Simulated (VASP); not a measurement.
Crystal: SmZn3I2.

```
Sm Zn I
1.0
     4.41028    0.00000    0.00000
     0.00000    4.53808    0.00000
     0.00000    0.00000    9.06807
Sm Zn I
1 3 2
Direct
  0.00000 0.50000 0.66465
  0.50000 0.50000 0.17608
  0.50000 0.50000 0.89487
  0.00000 0.50000 0.31718
  0.00000 0.00000 0.91571
  0.50000 0.00000 0.53150
```

The cell was generated, and may not be a known phase.

| Property | Result |
| --- | --- |
| Program | VASP 6.6.1 |
| Task | relaxation of cell and atoms |
| Functional | PBE |
| Potentials or basis | VASP PAW PBE potentials, release 64 (Sm_3, Zn, I), 4f in core |
| Cutoff | 500 eV |
| k mesh | 8 × 8 × 4 |
| Occupations | gaussian, width 0.1 eV |
| Spin | no spin polarisation |

At the start: pressure 0.1 GPa; volume 30.25 Å³/atom.

Q: Where does the relaxation end?

A: Over 27 steps the energy falls by 4.5 meV/atom and the volume is 30.91 Å³/atom (+2.2 %); space group Pmm2 (No. 25, to 0.1 Å) before and after.

The path:
```tsv
step	energy change (eV)	largest force (eV/Å)	pressure (GPa)	volume (Å³)
1	0.0000	0.0572	0.12	181.49
2	-0.0038	0.0742	0.05	182.07
3	-0.0108	0.1202	-0.14	183.79
4	-0.0038	0.1938	-0.46	187.12
5	-0.0117	0.1399	-0.22	184.60
6	-0.0148	0.1014	-0.03	183.87
7	-0.0155	0.0866	0.07	183.44
8	-0.0155	0.0857	0.10	183.34
9	-0.0171	0.0684	0.07	183.73
10	-0.0194	0.0573	-0.02	184.76
11	-0.0196	0.0774	-0.04	185.11
12	-0.0210	0.0589	-0.06	185.26
13	-0.0234	0.0302	-0.07	185.70
14	-0.0237	0.0593	-0.08	185.87
15	-0.0244	0.0586	0.00	185.32
16	-0.0248	0.0571	0.09	184.75
17	-0.0256	0.0429	0.04	184.97
18	-0.0259	0.0790	-0.09	185.57
19	-0.0261	0.0550	-0.05	185.35
20	-0.0265	0.0344	-0.01	185.10
21	-0.0266	0.0252	0.03	184.90
22	-0.0268	0.0186	0.00	185.16
23	-0.0268	0.0212	-0.03	185.43
24	-0.0268	0.0200	-0.01	185.30
25	-0.0269	0.0119	0.00	185.25
26	-0.0269	0.0131	0.02	185.22
27	-0.0269	0.0063	-0.01	185.45
```

Final structure:
```xyz
6
Lattice="4.2021 0.0000 0.0000 0.0000 4.6841 0.0000 0.0000 0.0000 9.4219" Properties=species:S:1:pos:R:3 pbc="T T T"
Sm    0.0000    2.3420    6.2800
Zn    2.1010    2.3420    1.5729
Zn    2.1010    2.3420    8.4651
Zn    0.0000    2.3420    3.1364
I     0.0000    0.0000    8.5017
I     2.1010    0.0000    5.0205
```

Caveat: the run has no spin polarisation.

The PBE cell relaxation behind this (6 atoms in its input) needed 1.7 h (wall time) on one MPI rank of Intel Xeon Platinum 8488C (Sapphire Rapids). Launch command: `mpirun -np 1 vasp_std > vasp.out`. The host was shared with other jobs.
